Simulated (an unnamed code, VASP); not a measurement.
# Al2Cu in VASP and in the unnamed code

```
CELL_PARAMETERS angstrom
-2.09919 2.09919 2.89140
2.09919 -2.09919 2.89140
1.99001 1.99001 -2.89140
ATOMIC_POSITIONS crystal
Al 0.75000 0.25000 0.50000
Al 0.25000 0.75000 0.50000
Cu 0.50000 0.50000 0.00000
```

Change from the starting cell: strain +e along x and -e along y -0.0267, strain +e along z and -e/2 along x and y +0.0000.

Alike in both runs: task single point; functional PBE; k mesh 14 × 14 × 14; occupations gaussian, width 0.15 eV; no spin polarisation.

|  | VASP | unnamed code |
| --- | --- | --- |
| version | VASP 6.6.1 | unnamed code |
| potentials or method | VASP PAW PBE potentials, release 64 (Al, Cu) | scalar-relativistic, plane waves, PAW |
| plane-wave cutoff (eV) | 520 | 520 |
| valence electrons in the cell | 17 | 25 |

The unnamed code gave:

| Property | Result |
| --- | --- |
| gap on the k mesh at the Fermi level (eV) | none |
| pressure (GPa) | 0.2 |
| traceless stress, the component that is largest in VASP (GPa) | 2.46 |

Problem. Which values does VASP return?

Solution. gap on the k mesh at the Fermi level (eV): none; pressure (GPa): 0.4; traceless stress, the component that is largest in VASP (GPa): 2.43.

A gap of «none» marks a metal or a gap that the smearing closes. VASP's potentials hold 17 valence electrons a cell and the unnamed code's 25, so a difference there can come from the potentials and not from the codes.

Run times:

- unnamed code: 36 s of wall time on 2 threads of an Arm Neoverse N1, started by `dft run input.yaml --threads 2 --pin off --max-ram 4096MiB --backend cpu --events-out ev --progress --plain --runs-dir out`.

Each run was timed once on a host shared with other jobs, which can slow it. A time includes anything else that the run computed. The unnamed code was a development build. These times show the scale of the cost.
